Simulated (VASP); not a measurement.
# TiO (C2/m) in VASP: single point with PBEsol

Aim: the single point of TiO with PBEsol.

Everything below comes from runs of VASP 6.6.1. Logs are shortened: lines on timing, memory, paths and dates and some standing lists are left out, and cuts for length are marked.

## Step 1: The cell of the first run

It takes space group C2/m (No. 12, monoclinic). Conventional cell: a = 9.203 Å, b = 4.123 Å, c = 5.774 Å, α = 90.00°, β = 107.43°, γ = 90.00°. Ti (site symmetry 2/m) has 4 O at 2.03 to 2.08 Å within 2.7 Å. Ti (site symmetry m) has 5 O at 2.04 to 2.09 Å and 9 Ti at 2.78 to 2.96 Å within 3.0 Å. Within 2.6 Å of Ti (site symmetry m) lie 5 O at 1.97 to 2.12 Å. Within 2.7 Å of O (site symmetry m) lie 5 Ti at 2.03 to 2.12 Å. Within 2.7 Å of O (site symmetry m) lie 5 Ti at 2.06 to 2.10 Å. O (site symmetry 2/m) has 4 Ti at 1.97 to 2.04 Å within 2.6 Å.

## Step 2: Single point, PBEsol

File INCAR:

```
ALGO     = Normal         # electronic algorithm
EDIFF    = 1E-6           # SCF threshold, eV
ENCUT    = 600            # plane-wave cutoff, eV
GGA      = PS             # functional
GGA_COMPAT= F            
ISIF     = 2              # what is computed and relaxed
ISMEAR   = 0              # smearing method
LASPH    = T              # aspherical terms in the spheres
LCHARG   = F              # write CHGCAR
LREAL    = F              # projectors in reciprocal space
LWAVE    = F              # write WAVECAR
NBANDS   = 56             # bands
NELM     = 120            # most SCF steps
PREC     = Accurate       # precision mode
SIGMA    = 0.1            # smearing width, eV
```

File KPOINTS:

```
k-points
0
Gamma
  6 6 4
```

File POSCAR:

```
TiO
1.0
    4.6016337982     -2.0612574825      0.0034481241
    4.6016337982      2.0612574825      0.0034481241
   -1.7336162083      0.0000000000      5.5078409807
Ti O
5 5
Direct
    0.0000000000      0.0000000000      0.5000000000
    0.3353955537      0.3353955537      0.1710186194
    0.6646044463      0.6646044463      0.8289813806
    0.3484189988      0.3484189988      0.6760469604
    0.6515810012      0.6515810012      0.3239530396
    0.1696840485      0.1696840485      0.3426374072
    0.8303159515      0.8303159515      0.6573625928
    0.1701048679      0.1701048679      0.8323813606
    0.8298951321      0.8298951321      0.1676186394
    0.5000000000      0.5000000000      0.0000000000
```

Potentials or basis: VASP PAW PBE potentials, release 64 (Ti_sv, O).

Run with:

```
> cat potpaw_PBE.64/Ti_sv/POTCAR potpaw_PBE.64/O/POTCAR > POTCAR
> mpirun -np 1 vasp_std > vasp.out
```

OUTCAR:

```text
EDIFF = 1E-6
   ENCUT = 600
   GGA = PS
   ISIF = 2
   ISMEAR = 0
   LASPH = T
   LREAL = F
   NELM = 120
   PREC = Accurate

 ion  position               nearest neighbor table
   1  0.000  0.000  0.500-   6 2.03   7 2.03   8 2.08   9 2.08   5 2.84   5 2.84   4 2.84   4 2.84
                             2 2.90   3 2.90   2 2.90   3 2.90
   2  0.335  0.335  0.171-  10 2.04   6 2.05   9 2.06   9 2.06   8 2.09   5 2.78   4 2.88   4 2.90
                             1 2.90   1 2.90
   3  0.665  0.665  0.829-  10 2.04   7 2.05   8 2.06   8 2.06   9 2.09   4 2.78   5 2.88   5 2.90
                             1 2.90   1 2.90
   4  0.348  0.348  0.676-  10 1.97   7 2.07   7 2.07   8 2.10   6 2.12   3 2.78   1 2.84   1 2.84
                             2 2.88   2 2.90
   5  0.652  0.652  0.324-  10 1.97   6 2.07   6 2.07   9 2.10   7 2.12   2 2.78   1 2.84   1 2.84
                             3 2.88   3 2.90
   6  0.170  0.170  0.343-   1 2.03   2 2.05   5 2.07   5 2.07   4 2.12
   7  0.830  0.830  0.657-   1 2.03   3 2.05   4 2.07   4 2.07   5 2.12
   8  0.170  0.170  0.832-   3 2.06   3 2.06   1 2.08   2 2.09   4 2.10
   9  0.830  0.830  0.168-   2 2.06   2 2.06   1 2.08   3 2.09   5 2.10
  10  0.500  0.500  0.000-   4 1.97   5 1.97   2 2.04   3 2.04

  LATTYP: Found a base centered monoclinic cell.
 ALAT       =     9.2032701802
 B/A-ratio  =     0.4479402304
 C/A-ratio  =     0.6274107300
 COS(beta)  =    -0.2995184493

  Lattice vectors:

 A1 = (   4.6016337982,  -2.0612574825,   0.0034481241)
 A2 = (   4.6016337982,   2.0612574825,   0.0034481241)
 A3 = (  -1.7336162083,   0.0000000000,   5.5078409807)

Analysis of symmetry for initial positions (statically):
=====================================================================
 Subroutine PRICEL returns:
 Original cell was already a primitive cell.

 Routine SETGRP: Setting up the symmetry group for a
 base centered monoclinic supercell.

 Subroutine GETGRP returns: Found  4 space group operations
 (whereof  4 operations were pure point group operations)
 out of a pool of  4 trial point group operations.

The static configuration has the point symmetry C_2h.

Analysis of symmetry for dynamics (positions and initial velocities):
=====================================================================
 Subroutine PRICEL returns:
 Original cell was already a primitive cell.

 Routine SETGRP: Setting up the symmetry group for a
 base centered monoclinic supercell.

 Subroutine GETGRP returns: Found  4 space group operations
 (whereof  4 operations were pure point group operations)
 out of a pool of  4 trial point group operations.

The dynamic configuration has the point symmetry C_2h.

 Subroutine INISYM returns: Found  4 space group operations
 (whereof  4 operations are pure point group operations),
 and found     1 'primitive' translations

----------------------------------------------------------------------------------------

                                     Primitive cell

  volume of cell :     104.5101

  direct lattice vectors                    reciprocal lattice vectors
     4.601633798 -2.061257482  0.003448124     0.108631439 -0.242570375  0.034192204
     4.601633798  2.061257482  0.003448124     0.108631439  0.242570375  0.034192204
    -1.733616208  0.000000000  5.507840981    -0.000136015  0.000000000  0.181516534

  length of vectors
     5.042204668  5.042204668  5.774230462     0.267974407  0.267974407  0.181516584

  position of ions in fractional coordinates (direct lattice)
     0.000000000  0.000000000  0.500000000
     0.335395554  0.335395554  0.171018619
     0.664604446  0.664604446  0.828981381
     0.348418999  0.348418999  0.676046960
     0.651581001  0.651581001  0.323953040
     0.169684049  0.169684049  0.342637407
     0.830315951  0.830315951  0.657362593
     0.170104868  0.170104868  0.832381361
     0.829895132  0.829895132  0.167618639
     0.500000000  0.500000000  0.000000000

  ion indices of the primitive-cell ions
   primitive index   ion index
                 1           1
                 2           2
                 3           3
                 4           4
                 5           5
                 6           6
                 7           7
                 8           8
                 9           9
                10          10

----------------------------------------------------------------------------------------

 KPOINTS: k-points

Automatic generation of k-mesh.
 Grid dimensions read from file:
 generate k-points for:    6    6    4

 Generating k-lattice:

  Cartesian coordinates                     Fractional coordinates (reciprocal lattice)
     0.018105240 -0.040428396  0.005698701     0.166666667 -0.000000000  0.000000000
     0.018105240  0.040428396  0.005698701    -0.000000000  0.166666667  0.000000000
    -0.000034004  0.000000000  0.045379133     0.000000000  0.000000000  0.250000000

  Length of vectors
     0.044662401  0.044662401  0.045379146

  Shift w.r.t. Gamma in fractional coordinates (k-lattice)
     0.000000000  0.000000000  0.000000000

 Subroutine IBZKPT returns following result:
 ===========================================

 Found     47 irreducible k-points:

 Following reciprocal coordinates:
            Coordinates               Weight
  0.000000  0.000000  0.000000      1.000000
  0.166667  0.000000  0.000000      4.000000
  0.333333  0.000000  0.000000      4.000000
  0.500000  0.000000  0.000000      2.000000
  0.166667  0.166667  0.000000      2.000000
  0.333333  0.166667 -0.000000      4.000000
[... 16 lines left out ...]
 -0.333333  0.166667  0.250000      4.000000
 -0.166667  0.166667  0.250000      4.000000
 [... further k-points ...]
   k-points           NKPTS =     47   k-points in BZ     NKDIM =     47   number of bands    NBANDS=     56
   number of dos      NEDOS =    301   number of ions     NIONS =     10
   total plane-waves  NPLWV =  76800
   dimension x,y,z NGX =    40 NGY =   40 NGZ =   48
   dimension x,y,z NGXF=    80 NGYF=   80 NGZF=   96
   ions per type =               5   5
   NGX,Y,Z   is equivalent  to a cutoff of  13.19, 13.19, 13.82 a.u.
   NGXF,Y,Z  is equivalent  to a cutoff of  26.38, 26.38, 27.64 a.u.
 SYSTEM =  unknown system
   PREC   = accura    normal or accurate (medium, high low for compatibility)
   ISTART =      0    job   : 0-new  1-cont  2-samecut
   ICHARG =      2    charge: 1-file 2-atom 10-const
   ISPIN  =      1    spin polarized calculation?
   LNONCOLLINEAR =      F non collinear calculations
   LSORBIT =      F    spin-orbit coupling
   LASPH  =      T    aspherical Exc in radial PAW
   ENCUT  =  600.0 eV  44.10 Ry    6.64 a.u.  10.07 10.07 11.53*2*pi/ulx,y,z
   NELM   =    120;   NELMIN=  2; NELMDL= -5     # of ELM steps
   EDIFF  = 0.1E-05   stopping-criterion for ELM
   LREAL  =      F    real-space projection
   EDIFFG = 0.1E-04   stopping-criterion for IOM
   NSW    =      0    number of steps for IOM
   IBRION =     -1    ionic relax: 0-MD 1-quasi-New 2-CG
   NFREE  =      0    steps in history (QN), initial steepest desc. (CG)
   ISIF   =      2    stress and relaxation
   ISYM   =      2    0-nonsym 1-usesym 2-fastsym
   POTIM  = 0.5000    time-step for ionic-motion
   TEBEG  =    0.0;   TEEND  =   0.0 temperature during run
   PSTRESS=    0.0 pullay stress
   NELECT =      90.0000    total number of electrons
   NUPDOWN=      -1.0000    fix difference up-down
   EMIN   =  10.00;   EMAX   =-10.00  energy-range for DOS
   EFERMI =   0.00;   METHOD = LEGACY
   ISMEAR =     0;   SIGMA  =   0.10  broadening in eV -4-tet -1-fermi 0-gaus
   EFERMI_NEDOS =   21; number of points for ismear=-14 and -15
   IALGO  =     38    algorithm
   IMIX   =      4    mixing-type and parameters
     AMIX     =   0.40;   BMIX     =  1.00
     AMIX_MAG =   1.60;   BMIX_MAG =  1.00
  volume/ion in A,a.u.               =      10.45        70.53
  Fermi-wavevector in a.u.,A,eV,Ry     =   1.557530  2.943304 33.006351  2.425898
  Thomas-Fermi vector in A             =   2.661166
   LORBIT       =      0    0 simple, 1 ext, 2 COOP (PROOUT), +10 PAW based schemes
   GGA     = PS    functional components
   LHFCALC =     F    Hartree Fock is set to
   AEXX    =    0.0000 exact exchange contribution
   IVDW    =     0    specifies the selected vdW correction
   LEPSILON=     F    determine dielectric tensor
   LRPA    =     F    only Hartree local field effects (RPA)
 non-spin polarized calculation
 Gauss-broadening in eV      SIGMA  =   0.10
  energy-cutoff  :      600.00
  volume of cell :      104.51
 maximum number of plane-waves:      3504
   NGX = 21   NGY = 21   NGZ = 23

 number of electron      90.0000004 magnetization

 Free energy of the ion-electron system (eV)
  ---------------------------------------------------
  ext. energy  EPLUGINS =         0.00000000
  ---------------------------------------------------
  free energy    TOTEN  =       -94.18902202 eV

  energy without entropy =      -94.16704346  energy(sigma->0) =      -94.17803274

 E-fermi :   9.8027     XC(G=0): -12.5133

 val. band max:        9.8008711406   @ k =  -0.3333  -0.3333   0.2500
 cond. band min:       9.8056772363   @ k =   0.3333   0.0000   0.2500
 fundamental gap:      0.0048060957
 Fermi energy:         9.8027058971

 k-point     1 :       0.0000    0.0000    0.0000
  band No.  band energies     occupation
      1     -47.6598      2.00000
      2     -47.5827      2.00000
      3     -47.5057      2.00000
      4     -47.5040      2.00000
      5     -47.0169      2.00000
      6     -24.5114      2.00000
[... 48 lines left out ...]
     55      11.8888      0.00000
     56      12.0988      0.00000

 k-point     2 :       0.1667    0.0000    0.0000
  band No.  band energies     occupation
      1     -47.6524      2.00000
      2     -47.5845      2.00000
      3     -47.5099      2.00000
      4     -47.5032      2.00000
      5     -47.0183      2.00000
      6     -24.5191      2.00000
[... 1291 lines left out ...]
  band No.  band energies     occupation
      1     -47.6309      2.00000
      2     -47.5934      2.00000
      3     -47.5171      2.00000
      4     -47.5045      2.00000
      5     -47.0208      2.00000
      6     -24.4785      2.00000
[... 48 lines left out ...]
     55      11.8566      0.00000
     56      12.1778      0.00000

 [... further k-points ...]

------------------------ aborting loop because EDIFF is reached ----------------------------------------

  FORCE on cell =-STRESS in cart. coord.  units (eV):
  Direction    XX          YY          ZZ          XY          YZ          ZX
  --------------------------------------------------------------------------------------
  -------------------------------------------------------------------------------------
  Total        0.1210732      0.1963750      0.0993939      0.0000000      0.0000000      0.0509747
  in kB        1.8560958      3.0104998      1.5237449      0.0000000      0.0000000      0.7814601
  external PRESSURE =       2.1301135 kB  Pullay stress =       0.0000000 kB

 VOLUME and BASIS-vectors are now :
 -----------------------------------------------------------------------------
  energy-cutoff  :      600.00
  volume of cell :      104.51
      direct lattice vectors                 reciprocal lattice vectors
     4.601633798 -2.061257482  0.003448124     0.108631439 -0.242570375  0.034192204
     4.601633798  2.061257482  0.003448124     0.108631439  0.242570375  0.034192204
    -1.733616208  0.000000000  5.507840981    -0.000136015  0.000000000  0.181516534

 POSITION                                       TOTAL-FORCE (eV/Angst)
 -----------------------------------------------------------------------------------
     -0.86681      0.00000      2.75392         0.000000      0.000000      0.000000
      2.79025      0.00000      0.94426         0.036968      0.000000     -0.008733
      4.67940      0.00000      4.57048        -0.036968      0.000000      0.008733
      2.03459      0.00000      3.72596         0.016838      0.000000      0.001273
      5.43506      0.00000      1.78878        -0.016838      0.000000     -0.001273
      0.96765      0.00000      1.88836        -0.031365      0.000000     -0.026164
      6.50201      0.00000      3.62637         0.031365      0.000000      0.026164
      0.12249      0.00000      4.58580        -0.008621      0.000000     -0.018124
      7.34716      0.00000      0.92894         0.008621      0.000000      0.018124
      4.60163      0.00000      0.00345         0.000000      0.000000      0.000000
 -----------------------------------------------------------------------------------
    total drift:                               -0.000000     -0.000000      0.000000

  FREE ENERGIE OF THE ION-ELECTRON SYSTEM (eV)
  ---------------------------------------------------
  free  energy   TOTEN  =       -94.1890220159 eV

  energy  without entropy=      -94.1670434611  energy(sigma->0) =      -94.17803274
```

Run time: 9.8 min. Hardware: 1 thread of Oxide Virtual Turin-like, shared host; peak memory 0.38 GiB.

What came out:

* Free energy: -94.1890 eV
* Pressure: 0.2 GPa
* Largest force: 0.041 eV/Å
* Band gap on the k mesh: zero (bands 45 and 46 overlap by 0.93 eV)

Forces on the atoms (eV/Å):
```
Ti   0.000  0.000  0.000
Ti   0.037  0.000 -0.009
Ti  -0.037  0.000  0.009
Ti   0.017  0.000  0.001
Ti  -0.017  0.000 -0.001
O   -0.031  0.000 -0.026
O    0.031  0.000  0.026
O   -0.009  0.000 -0.018
O    0.009  0.000  0.018
O    0.000  0.000  0.000
```

Levels at points of the mesh, in eV from the Fermi level:
```csv
k point,band 43,band 44,band 45,band 46,band 47,band 48
"(0.00, 0.00, 0.00)",-0.84,-0.41,-0.38,-0.21,0.40,0.73
"(0.50, 0.00, 0.00)",-0.94,-0.55,-0.19,0.76,0.84,0.87
"(0.50, 0.50, 0.00)",-2.18,-1.25,-0.11,0.32,0.52,0.69
"(0.00, 0.00, 0.50)",-0.62,-0.48,-0.36,-0.10,0.40,0.64
"(0.50, 0.00, 0.50)",-0.67,-0.52,0.51,0.82,1.18,1.21
"(0.50, 0.50, 0.50)",-1.59,-1.18,-0.84,-0.34,-0.17,0.86
```

Caveat: the PAW data sets were made with another functional, which shifts forces and pressure a little; semilocal functionals often make such compounds metallic where correlation or magnetic order opens a gap, which also shifts bond lengths.
